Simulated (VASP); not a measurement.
**Al15SiN16 (a cell with a defect): single point with PBE**

System: Al15SiN16 (a cell with a defect).

```
Al Si N
1.0
     6.25951    0.00000    0.00000
    -3.12976    5.42090    0.00000
     0.00000    0.00000   10.03481
Al Si N
15 1 16
Direct
  0.33867 0.16085 0.25248
  0.33509 0.16522 0.74923
  0.16656 0.33372 0.00508
  0.33746 0.67762 0.25246
  0.16926 0.83279 0.49747
  0.33598 0.66903 0.74998
  0.16527 0.83340 0.99777
  0.82194 0.16236 0.25260
  0.66651 0.33038 0.49728
  0.83124 0.16471 0.74986
  0.66645 0.33482 0.99769
  0.83251 0.66718 0.24578
  0.66974 0.83026 0.49986
  0.83456 0.66520 0.74816
  0.66745 0.83262 0.99910
  0.16771 0.33239 0.50623
  0.32091 0.17765 0.44726
  0.16730 0.33247 0.19432
  0.33080 0.16894 0.93732
  0.16807 0.33238 0.68434
  0.32372 0.64265 0.44889
  0.16119 0.82987 0.18542
  0.33175 0.66673 0.93833
  0.16951 0.83193 0.68752
  0.85713 0.17692 0.44883
  0.66936 0.33836 0.18531
  0.83366 0.16855 0.93825
  0.66774 0.33059 0.68738
  0.83396 0.66570 0.43775
  0.66901 0.83105 0.18802
  0.83231 0.66770 0.93570
  0.66938 0.83164 0.68870
```

```yaml
Program: VASP 6.6.1
Task: single point
Functional: PBE
Potentials_or_basis: VASP PAW PBE potentials, release 64 (Al, Si, N)
Cutoff: 520 eV
k_mesh: 1 × 1 × 1
Occupations: fermi-dirac, width 0.01 eV
Spin: collinear spin
Fixed_moment: 1 μB
Dipole_correction: no
Further_INCAR_settings: LREAL = Auto; ALGO = Normal; EDIFF = 1e-06; NBANDS = 90
```

```
Pressure                                              : 1.1 GPa
Largest force                                         : 1.013 eV/Å
Net moment                                            : 1.00 μB per cell
Site moments                                          : Al +0.01, +0.00, -0.00 (each value once); Si +0.08; N +0.04, -0.00, +0.00, +0.01, +0.02 (each value once) μB
Valence electrons inside the program's atomic spheres : Al 0.75, 0.78, 0.77, 0.76, 0.80, 0.79 (each value once); Si 1.62; N 3.88, 3.83, 3.87, 3.89 (each value once)
```

Forces in eV/Å, atoms in the order of the input:
```
Al  -0.550  0.310 -0.530
Al   0.188 -0.146 -0.491
Al  -0.122  0.053 -0.509
Al   0.180 -0.727 -0.393
Al   0.163  0.091 -0.070
Al   0.091  0.066 -0.502
Al  -0.164 -0.022 -0.617
Al   0.720  0.220 -0.414
Al  -0.005 -0.189 -0.065
Al   0.012 -0.123 -0.485
Al  -0.042  0.133 -0.607
Al   0.130 -0.083 -0.332
Al  -0.487  0.303 -0.305
Al   0.094 -0.019 -0.504
Al  -0.068  0.059 -0.611
Si  -0.147  0.058 -0.667
N    0.091 -0.011  0.267
N   -0.131  0.077  0.367
N    0.210 -0.107  0.576
N   -0.077  0.044 -0.012
N    0.009 -0.054  0.118
N    0.258  0.268  0.937
N    0.179 -0.043  0.553
N   -0.200  0.099  0.484
N    0.087 -0.009  0.134
N   -0.088 -0.341  0.950
N    0.097 -0.125  0.553
N   -0.178  0.124  0.484
N    0.212 -0.123 -0.001
N   -0.462  0.260  0.658
N    0.143 -0.091  0.538
N   -0.143  0.051  0.497
```

Stress tensor (GPa, compression positive):
```
 5.12 -0.60  0.02
-0.60  4.44 -0.02
 0.02 -0.02 -6.36
```

It used 130 s of CPU time on 1 thread of Intel(R) Xeon(R) Processor (Emerald Rapids), on a shared host.

Caveat: the k points lie up to 1.16 Å⁻¹ apart, too coarse for converged energies, forces and pressures; the total moment is fixed, so each spin has its own Fermi level and the state may be an excited one.
